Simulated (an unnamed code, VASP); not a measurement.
ScAlN2 in VASP and in the unnamed code

File INCAR:

```
SYSTEM = ScAlN2
PREC     = Accurate       ! precision mode
ENCUT    = 600            ! plane-wave cutoff, eV
EDIFF    = 1E-7           ! SCF threshold, eV
ISMEAR   = 0              ! smearing method
SIGMA    = 0.15           ! smearing width, eV
LREAL    = .FALSE.        ! projectors in reciprocal space
LASPH    = .TRUE.         ! aspherical terms in the spheres
NELM     = 120            ! most SCF steps
ALGO     = Normal         ! electronic algorithm
ISIF     = 3              ! what is computed and relaxed
LWAVE    = .FALSE.        ! write WAVECAR
LCHARG   = .FALSE.        ! write CHGCAR
GGA      = PE             ! functional
IBRION   = 2              ! ionic algorithm
NSW      = 36             ! ionic steps
EDIFFG   = -0.08          ! ionic threshold
GGA_COMPAT= .FALSE.      
NELMIN   = 4
```

KPOINTS

```
Automatic mesh
0
G
  5 5 5
  0 0 0
```

Contents of POSCAR:

```
ScAlN2
1.0
    1.6113439600      0.9303098700      5.2032982200
   -1.6113439600      0.9303098700      5.2032982200
    0.0000000000     -1.8606197400      5.2032982200
Sc Al N
1 1 2
Direct
    0.0000000000      0.0000000000      0.0000000000
    0.5000000000      0.5000000000      0.5000000000
    0.2400000000      0.2400000000      0.2400000000
    0.7600000000      0.7600000000      0.7600000000
```

Input for the unnamed code:

```yaml
crystal:
  lattice:
    - [1.61134396, 0.93030987, 5.20329822]
    - [-1.61134396, 0.93030987, 5.20329822]
    - [0.0, -1.86061974, 5.20329822]
  atoms:
    - { symbol: Sc, position: [0.0, 0.0, 0.0] }
    - { symbol: Al, position: [0.5, 0.5, 0.5] }
    - { symbol: "N", position: [0.24, 0.24, 0.24] }
    - { symbol: "N", position: [0.76, 0.76, 0.76] }
basis:
  ecutwfc: 420
kpoints:
  mp_grid: { grid: [5, 5, 5] }
hamiltonian:
  xc: pbe
scf:
  occupations: { method: gaussian, width: 0.15 }
  lower_state_search: "off"
output:
  forces: true
  stress: true
  eigenvalues: true
relax:
  adjacent_minimum: "off"
  f_tol: 0.08
  max_steps: 16
  cell: { stress_tol: 0.8 }
```

Alike in both runs: task relaxation of cell and atoms; functional PBE; k mesh 5 × 5 × 5; occupations gaussian, width 0.15 eV; no spin polarisation.

|  | VASP | unnamed code |
| --- | --- | --- |
| version | VASP 6.6.1 | unnamed code |
| potentials or method | VASP PAW PBE potentials, release 64 (Sc_sv, Al, N) | scalar-relativistic, plane waves, PAW |
| plane-wave cutoff (eV) | 600 | 420 |
| valence electrons in the cell | 24 | 24 |

The unnamed code gave:

- gap on the k mesh at the Fermi level, each at its own relaxed structure (eV): 0.99
- relaxed volume (Å³/atom): 10.00
- relaxed length of the cell vector where the two differ most in proportion (Å): 5.243

Problem. Which values does VASP return?

Solution. gap on the k mesh at the Fermi level, each at its own relaxed structure (eV): 0.95; relaxed volume (Å³/atom): 9.98; relaxed length of the cell vector where the two differ most in proportion (Å): 5.243.

The k mesh is coarse, so the values compare programs but aren't converged.

How long it took:

- unnamed code: 4.1 s of wall time on 1 thread of an Intel Xeon 6975P-C (Granite Rapids), started by `dft run input.yaml --threads 1 --pin off --max-ram 2560MiB --backend cpu --events-out ev --progress --plain --runs-dir out`.

Each run was timed once on a host shared with other jobs, which can slow it. The unnamed code's time covers its whole relaxation, of 6 steps. The unnamed code was a development build. These times show the scale of the cost.
